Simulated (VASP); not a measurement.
# MnS (Fm-3m) in VASP: further runs

Runs on MnS. Level: PBEsol+U. Tasks: single point.

Program: VASP 6.6.1. These are calculated values, not measurements. Logs are shortened: lines on timing, memory, paths and dates and some standing lists are left out, and cuts for length are marked.

## 1. The cell of the first run

The structure is cubic, space group Fm-3m (No. 225). The conventional cell has a = 5.224 Å, b = 5.224 Å, c = 5.224 Å, α = 90.00°, β = 90.00°, γ = 90.00°. Within 3.4 Å of Mn (site symmetry m-3m) lie 6 S at 2.61 Å. Within 3.4 Å of S (site symmetry m-3m) lie 6 Mn at 2.61 Å.

## 2. Single point, PBEsol+U, collinear spin, ferromagnetic start

INCAR reads:

```
PREC     = Accurate       # precision mode
ENCUT    = 500            # plane-wave cutoff, eV
EDIFF    = 1E-6           # SCF threshold, eV
ISMEAR   = 0              # smearing method
SIGMA    = 0.05           # smearing width, eV
LREAL    = F              # projectors in reciprocal space
LASPH    = T              # aspherical terms in the spheres
NELM     = 200            # most SCF steps
ALGO     = Normal         # electronic algorithm
ISIF     = 2              # what is computed and relaxed
LWAVE    = F              # write WAVECAR
LCHARG   = F              # write CHGCAR
ISPIN    = 2              # spin polarisation
MAGMOM   = 1.04 -0.03     # initial moments
LORBIT   = 11             # projections on sites
LMAXMIX  = 4              # l up to which the mixer works
LDAU     = T              # DFT+U
LDAUTYPE = 1            
LDAUL    = 2 -1           # shell
LDAUU    = 2 0            # U, eV
LDAUJ    = 0.5 0        
LDAUPRINT= 1            
GGA      = PS             # functional
NBANDS   = 20             # bands
GGA_COMPAT= F
```

KPOINTS reads:

```
regular mesh
0
Gamma
  6 6 6
```

POSCAR reads:

```
MnS
1.0
    0.0000000000      2.6122498900      2.6122498900
    2.6122498900      0.0000000000      2.6122498900
    2.6122498900      2.6122498900      0.0000000000
Mn S
1 1
Direct
    0.0000000000      0.0000000000      0.0000000000
    0.5000000000      0.5000000000      0.5000000000
```

Potentials or basis: VASP PAW PBE potentials, release 64 (Mn_pv, S).

Command:

```sh
$ cat potpaw_PBE.64/Mn_pv/POTCAR potpaw_PBE.64/S/POTCAR > POTCAR
$ mpirun -np 1 vasp_std > vasp.out
```

OUTCAR:

```text
PREC = Accurate
   ENCUT = 500
   EDIFF = 1E-6
   ISMEAR = 0
   LREAL = F
   LASPH = T
   NELM = 200
   ISIF = 2
   ISPIN = 2
   LORBIT = 11
   GGA = PS

 ion  position               nearest neighbor table
   1  0.000  0.000  0.000-   2 2.61   2 2.61   2 2.61   2 2.61   2 2.61   2 2.61
   2  0.500  0.500  0.500-   1 2.61   1 2.61   1 2.61   1 2.61   1 2.61   1 2.61

  LATTYP: Found a face centered cubic cell.
 ALAT       =     5.2244997800

  Lattice vectors:

 A1 = (   0.0000000000,   2.6122498900,   2.6122498900)
 A2 = (   2.6122498900,   0.0000000000,   2.6122498900)
 A3 = (   2.6122498900,   2.6122498900,   0.0000000000)

Analysis of symmetry for initial positions (statically):
=====================================================================
 Subroutine PRICEL returns:
 Original cell was already a primitive cell.

 Routine SETGRP: Setting up the symmetry group for a
 face centered cubic supercell.

 Subroutine GETGRP returns: Found 48 space group operations
 (whereof 48 operations were pure point group operations)
 out of a pool of 48 trial point group operations.

The static configuration has the point symmetry O_h .

Analysis of symmetry for dynamics (positions and initial velocities):
=====================================================================
 Subroutine PRICEL returns:
 Original cell was already a primitive cell.

 Routine SETGRP: Setting up the symmetry group for a
 face centered cubic supercell.

 Subroutine GETGRP returns: Found 48 space group operations
 (whereof 48 operations were pure point group operations)
 out of a pool of 48 trial point group operations.

The dynamic configuration has the point symmetry O_h .

Analysis of structural, dynamic, and magnetic symmetry:
=====================================================================
 Subroutine PRICEL returns:
 Original cell was already a primitive cell.

 Routine SETGRP: Setting up the symmetry group for a
 face centered cubic supercell.

 Subroutine GETGRP returns: Found 48 space group operations
 (whereof 48 operations were pure point group operations)
 out of a pool of 48 trial point group operations.

The overall configuration has the point symmetry O_h .

 Subroutine INISYM returns: Found 48 space group operations
 (whereof 48 operations are pure point group operations),
 and found     1 'primitive' translations

----------------------------------------------------------------------------------------

                                     Primitive cell

  volume of cell :      35.6512

  direct lattice vectors                    reciprocal lattice vectors
     0.000000000  2.612249890  2.612249890    -0.191405884  0.191405884  0.191405884
     2.612249890  0.000000000  2.612249890     0.191405884 -0.191405884  0.191405884
     2.612249890  2.612249890  0.000000000     0.191405884  0.191405884 -0.191405884

  length of vectors
     3.694279223  3.694279223  3.694279223     0.331524716  0.331524716  0.331524716

  position of ions in fractional coordinates (direct lattice)
     0.000000000  0.000000000  0.000000000
     0.500000000  0.500000000  0.500000000

  ion indices of the primitive-cell ions
   primitive index   ion index
                 1           1
                 2           2

----------------------------------------------------------------------------------------

 KPOINTS: regular mesh

Automatic generation of k-mesh.
 Grid dimensions read from file:
 generate k-points for:    6    6    6

 Generating k-lattice:
[... 59 lines left out ...]
   ISIF   =      2    stress and relaxation
   ISYM   =      2    0-nonsym 1-usesym 2-fastsym
   POTIM  = 0.5000    time-step for ionic-motion
   TEBEG  =    0.0;   TEEND  =   0.0 temperature during run
   PSTRESS=    0.0 pullay stress
   NELECT =      19.0000    total number of electrons
   NUPDOWN=      -1.0000    fix difference up-down
   EMIN   =  10.00;   EMAX   =-10.00  energy-range for DOS
   EFERMI =   0.00;   METHOD = LEGACY
   ISMEAR =     0;   SIGMA  =   0.05  broadening in eV -4-tet -1-fermi 0-gaus
   EFERMI_NEDOS =   21; number of points for ismear=-14 and -15
   IALGO  =     38    algorithm
   IMIX   =      4    mixing-type and parameters
     AMIX     =   0.40;   BMIX     =  1.00
     AMIX_MAG =   1.60;   BMIX_MAG =  1.00
  volume/ion in A,a.u.               =      17.83       120.29
  Fermi-wavevector in a.u.,A,eV,Ry     =   1.327297  2.508227 23.969605  1.761716
  Thomas-Fermi vector in A             =   2.456619
   LORBIT       =     11    0 simple, 1 ext, 2 COOP (PROOUT), +10 PAW based schemes
 LDA+U is selected, type is set to LDAUTYPE =  1
   angular momentum for each species LDAUL =     2   -1
   U (eV)           for each species LDAUU =   2.0  0.0
   J (eV)           for each species LDAUJ =   0.5  0.0
   GGA     = PS    functional components
   LHFCALC =     F    Hartree Fock is set to
   AEXX    =    0.0000 exact exchange contribution
   IVDW    =     0    specifies the selected vdW correction
   LEPSILON=     F    determine dielectric tensor
   LRPA    =     F    only Hartree local field effects (RPA)
 spin polarized calculation
 Gauss-broadening in eV      SIGMA  =   0.05
  energy-cutoff  :      500.00
  volume of cell :       35.65
 maximum number of plane-waves:       934
   NGX = 13   NGY = 13   NGZ = 13

atom =   1  type =  1  l = 2

 onsite density matrix

spin component  1

  0.9224  0.0000 -0.0000 -0.0000 -0.0000
  0.0000  0.9224 -0.0000 -0.0000  0.0000
 -0.0000 -0.0000  0.9372  0.0000  0.0000
 -0.0000 -0.0000  0.0000  0.9224 -0.0000
 -0.0000  0.0000  0.0000 -0.0000  0.9372

spin component  2

  0.0281  0.0000 -0.0000  0.0000 -0.0000
  0.0000  0.0281  0.0000  0.0000  0.0000
 -0.0000  0.0000  0.0975  0.0000  0.0000
  0.0000  0.0000  0.0000  0.0281  0.0000
 -0.0000  0.0000  0.0000  0.0000  0.0975

 occupancies and eigenvectors

  o =  0.0281  v =  0.0000  0.0000  0.0000  0.0000  0.0000  1.0000  0.0000  0.0000  0.0000  0.0000      0.0000  0.0000  0.0000  0.0000  0.0000  0.0000  0.0000  0.0000  0.0000  0.0000
  o =  0.0281  v =  0.0000  0.0000  0.0000  0.0000  0.0000  0.0000  0.0024 -0.0000  1.0000 -0.0000      0.0000  0.0000  0.0000  0.0000  0.0000  0.0000  0.0000  0.0000  0.0000  0.0000
  o =  0.0281  v =  0.0000  0.0000  0.0000  0.0000  0.0000  0.0000  1.0000 -0.0000 -0.0024 -0.0000      0.0000  0.0000  0.0000  0.0000  0.0000  0.0000  0.0000  0.0000  0.0000  0.0000
  o =  0.0975  v =  0.0000  0.0000  0.0000  0.0000  0.0000  0.0000 -0.0000 -0.9995 -0.0000  0.0329      0.0000  0.0000  0.0000  0.0000  0.0000  0.0000  0.0000  0.0000  0.0000  0.0000
  o =  0.0975  v =  0.0000  0.0000  0.0000  0.0000  0.0000  0.0000  0.0000  0.0329  0.0000  0.9995      0.0000  0.0000  0.0000  0.0000  0.0000  0.0000  0.0000  0.0000  0.0000  0.0000
  o =  0.9224  v =  0.0000  0.9174  0.0000 -0.3980  0.0000  0.0000  0.0000  0.0000  0.0000  0.0000      0.0000  0.0000  0.0000  0.0000  0.0000  0.0000  0.0000  0.0000  0.0000  0.0000
  o =  0.9224  v =  0.0000  0.3980  0.0000  0.9174  0.0000  0.0000  0.0000  0.0000  0.0000  0.0000      0.0000  0.0000  0.0000  0.0000  0.0000  0.0000  0.0000  0.0000  0.0000  0.0000
  o =  0.9224  v =  1.0000  0.0000  0.0000  0.0000  0.0000  0.0000  0.0000  0.0000  0.0000  0.0000      0.0000  0.0000  0.0000  0.0000  0.0000  0.0000  0.0000  0.0000  0.0000  0.0000
  o =  0.9372  v =  0.0000  0.0000 -0.9986 -0.0000  0.0528  0.0000  0.0000  0.0000  0.0000  0.0000      0.0000  0.0000  0.0000  0.0000  0.0000  0.0000  0.0000  0.0000  0.0000  0.0000
  o =  0.9372  v =  0.0000 -0.0000  0.0528 -0.0000  0.9986  0.0000  0.0000  0.0000  0.0000  0.0000      0.0000  0.0000  0.0000  0.0000  0.0000  0.0000  0.0000  0.0000  0.0000  0.0000

 number of electron      18.9999987 magnetization       4.9166758

 Free energy of the ion-electron system (eV)
  ---------------------------------------------------
  ext. energy  EPLUGINS =         0.00000000
  ---------------------------------------------------
  free energy    TOTEN  =       -14.34268016 eV

  energy without entropy =      -14.34229251  energy(sigma->0) =      -14.34248634

 E-fermi :   6.4802     XC(G=0): -10.7500

 val. band max:        6.4196791839   @ k =  -0.3333   0.1667   0.0000
 cond. band min:       6.5685968731   @ k =   0.5000   0.0000   0.0000
 fundamental gap:      0.1489176892
 Fermi energy:         6.4801511287

 spin component 1

 k-point     1 :       0.0000    0.0000    0.0000
  band No.  band energies     occupation
      1     -44.2211      1.00000
      2     -44.2211      1.00000
      3     -44.2211      1.00000
      4      -7.9927      1.00000
      5       2.3884      1.00000
      6       2.3884      1.00000
[... 344 lines left out ...]
      6       1.3803      1.00000
[... 12 lines left out ...]
     19      20.6894      0.00000
     20      22.1472      0.00000
 Fermi energy:         6.4801511287

 spin component 2

 k-point     1 :       0.0000    0.0000    0.0000
  band No.  band energies     occupation
      1     -39.5339      1.00000
      2     -39.5339      1.00000
      3     -39.5339      1.00000
      4      -7.6498      1.00000
      5       4.9507      1.00000
      6       4.9507      1.00000
[... 357 lines left out ...]
     19      20.9663      0.00000
     20      23.1165      0.00000

------------------------ aborting loop because EDIFF is reached ----------------------------------------

  FORCE on cell =-STRESS in cart. coord.  units (eV):
  Direction    XX          YY          ZZ          XY          YZ          ZX
  --------------------------------------------------------------------------------------
  -------------------------------------------------------------------------------------
  Total       -0.8167657     -0.8167657     -0.8167657      0.0000000      0.0000000     -0.0000000
  in kB      -36.7057361    -36.7057361    -36.7057361      0.0000000      0.0000000     -0.0000000
  external PRESSURE =     -36.7057361 kB  Pullay stress =       0.0000000 kB

 VOLUME and BASIS-vectors are now :
 -----------------------------------------------------------------------------
  energy-cutoff  :      500.00
  volume of cell :       35.65
      direct lattice vectors                 reciprocal lattice vectors
     0.000000000  2.612249890  2.612249890    -0.191405884  0.191405884  0.191405884
     2.612249890  0.000000000  2.612249890     0.191405884 -0.191405884  0.191405884
     2.612249890  2.612249890  0.000000000     0.191405884  0.191405884 -0.191405884

 POSITION                                       TOTAL-FORCE (eV/Angst)
 -----------------------------------------------------------------------------------
      0.00000      0.00000      0.00000         0.000000      0.000000      0.000000
      2.61225      2.61225      2.61225        -0.000000     -0.000000     -0.000000
 -----------------------------------------------------------------------------------
    total drift:                               -0.000000      0.000000      0.000000

  FREE ENERGIE OF THE ION-ELECTRON SYSTEM (eV)
  ---------------------------------------------------
  free  energy   TOTEN  =       -14.3426801615 eV

  energy  without entropy=      -14.3422925109  energy(sigma->0) =      -14.34248634

 total charge

# of ion       s       p       d       tot
------------------------------------------
    1        0.219   6.168   4.903  11.289
    2        1.318   2.403   0.000   3.721
--------------------------------------------------
tot          1.537   8.571   4.903  15.010

 magnetization (x)

# of ion       s       p       d       tot
------------------------------------------
    1        0.049   0.039   4.353   4.441
    2        0.024   0.087   0.000   0.111
--------------------------------------------------
tot          0.073   0.126   4.353   4.552
```

Wall time 66 s (1 thread of Intel Xeon 8481C, shared host); peak memory 0.17 GiB.

What came out:

| Quantity | Value |
| --- | --- |
| Free energy | -14.3427 eV |
| Pressure | -3.7 GPa |
| Net moment | 4.92 μB per cell |
| Site moments | Mn +4.44; S +0.11 μB |
| Valence electrons inside the program's atomic spheres | Mn 11.29; S 3.72 |

Eigenvalues of the final occupation matrices:
| site | spin | trace | eigenvalues |
| --- | --- | --- | --- |
| site 1 d | 1 | 4.64 | 0.92 0.92 0.92 0.94 0.94 |
| site 1 d | 2 | 0.28 | 0.03 0.03 0.03 0.10 0.10 |

Caveat: the cell stands under tension; the PAW data sets were made with another functional, which shifts forces and pressure a little; a cell with one magnetic atom can't hold antiferromagnetic order, which such compounds often take.

## 3. Single point, PBEsol+U, collinear spin, ferromagnetic start

INCAR reads:

```
SYSTEM = MnS
  PREC = Accurate
  ENCUT = 500
  EDIFF = 1E-6
  ISMEAR = 0
  SIGMA = 0.05
  LREAL = .FALSE.
  LASPH = .TRUE.
  NELM = 200
  ALGO = Normal
  ISIF = 2
  LWAVE = .FALSE.
  LCHARG = .FALSE.
  ISPIN = 2
  MAGMOM = 4.82 0.17
  LORBIT = 11
  LMAXMIX = 4
  LDAU = .TRUE.
  LDAUTYPE = 1
  LDAUL = 2 -1
  LDAUU = 2 0
  LDAUJ = 0.5 0
  LDAUPRINT = 1
  GGA = PS
  NBANDS = 20
  GGA_COMPAT = .FALSE.
```

KPOINTS reads:

```
Automatic mesh
0
G
  6 6 6
  0 0 0
```

POSCAR is that of step 2.

Potentials or basis: VASP PAW PBE potentials, release 64 (Mn_pv, S).

Command:

```sh
$ cat potpaw_PBE.64/Mn_pv/POTCAR potpaw_PBE.64/S/POTCAR > POTCAR
$ mpirun -np 1 vasp_std > vasp.out
```

Wall time 35 s (1 thread of Intel Xeon 8481C, shared host); peak memory 0.17 GiB.

It converged, with:

* Free energy: -14.3427 eV
* Pressure: -3.6 GPa
* Net moment: 4.92 μB per cell
* Site moments: Mn +4.44; S +0.11 μB
* Valence electrons inside the program's atomic spheres: Mn 11.29; S 3.72

Levels at points of the mesh, in eV from the Fermi level:
Spin up:
| k point | band 10 | band 11 | band 12 | band 13 | band 14 | band 15 |
| --- | --- | --- | --- | --- | --- | --- |
| (0.00, 0.00, 0.00) | -1.79 | -1.79 | -1.79 | 1.54 | 8.37 | 8.37 |
| (0.50, 0.00, 0.00) | -3.16 | 0.09 | 0.09 | 2.66 | 5.26 | 5.26 |
| (0.50, 0.50, 0.00) | -3.43 | -3.43 | -2.99 | 0.69 | 5.14 | 9.99 |
Spin down:
```tsv
k point	band 5	band 6	band 7	band 8	band 9	band 10
(0.00, 0.00, 0.00)	-1.53	-1.53	-1.53	0.86	0.86	0.86
(0.50, 0.00, 0.00)	-6.28	-3.11	-3.11	1.92	1.92	2.07
(0.50, 0.50, 0.00)	-5.48	-3.07	-3.07	-0.40	1.33	1.96
```

Eigenvalues of the final occupation matrices:
| site | spin | trace | eigenvalues |
| --- | --- | --- | --- |
| site 1 d | 1 | 4.64 | 0.92 0.92 0.92 0.94 0.94 |
| site 1 d | 2 | 0.28 | 0.03 0.03 0.03 0.10 0.10 |

Caveat: the cell stands under tension; the PAW data sets were made with another functional, which shifts forces and pressure a little; a cell with one magnetic atom can't hold antiferromagnetic order, which such compounds often take. The state reached can hang on the start; a lower one may exist.

## 4. Single point, PBEsol+U, collinear spin, ferromagnetic start

INCAR reads:

```
PREC = Accurate ; ENCUT = 500
EDIFF = 1E-6 ; ISMEAR = 0
SIGMA = 0.05 ; LREAL = False
LASPH = True ; NELM = 200
ALGO = Normal ; ISIF = 2
LWAVE = False ; LCHARG = False
ISPIN = 2 ; MAGMOM = 4.82 0.17
LORBIT = 11 ; LMAXMIX = 4
LDAU = True ; LDAUTYPE = 1
LDAUL = 2 -1 ; LDAUU = 2 0
LDAUJ = 0.5 0 ; LDAUPRINT = 1
GGA = PS ; NBANDS = 20
GGA_COMPAT = False
```

KPOINTS reads:

```
regular mesh
0
Gamma
  6 6 6
```

POSCAR is that of step 3.

Command:

```sh
$ cat potpaw_PBE.64/Mn_pv/POTCAR potpaw_PBE.64/S/POTCAR > POTCAR
$ mpirun -np 1 vasp_std > vasp.out
```

Wall time 24 s (1 thread of Intel Xeon 8481C, shared host); peak memory 0.17 GiB.

The run converged. Its results:

```
Free energy                                           : -14.3427 eV
Pressure                                              : -3.6 GPa
Net moment                                            : 4.92 μB per cell
Site moments                                          : Mn +4.44; S +0.11 μB
Valence electrons inside the program's atomic spheres : Mn 11.29; S 3.72
```

Levels at points of the mesh, in eV from the Fermi level:
Spin up:
```tsv
k point	band 10	band 11	band 12	band 13	band 14	band 15
(0.00, 0.00, 0.00)	-1.79	-1.79	-1.79	1.54	8.37	8.37
(0.50, 0.00, 0.00)	-3.16	0.09	0.09	2.66	5.26	5.26
(0.50, 0.50, 0.00)	-3.43	-3.43	-2.99	0.69	5.14	9.99
```
Spin down:
```csv
k point,band 3,band 4,band 5,band 6,band 7,band 8,band 9,band 10,band 11,band 12
"(0.00, 0.00, 0.00)",-46.01,-14.13,-1.53,-1.53,-1.53,0.86,0.86,0.86,0.87,0.87
"(0.50, 0.00, 0.00)",-46.02,-12.84,-6.28,-3.11,-3.11,1.92,1.92,2.07,3.27,3.66
"(0.50, 0.50, 0.00)",-46.02,-12.66,-5.48,-3.07,-3.07,-0.40,1.33,1.96,2.19,2.19
```

Eigenvalues of the final occupation matrices:
| site | spin | trace | eigenvalues |
| --- | --- | --- | --- |
| site 1 d | 1 | 4.64 | 0.92 0.92 0.92 0.94 0.94 |
| site 1 d | 2 | 0.28 | 0.03 0.03 0.03 0.10 0.10 |

Caveat: the cell stands under tension; the PAW data sets were made with another functional, which shifts forces and pressure a little; a cell with one magnetic atom can't hold antiferromagnetic order, which such compounds often take. The state reached can hang on the start; a lower one may exist.
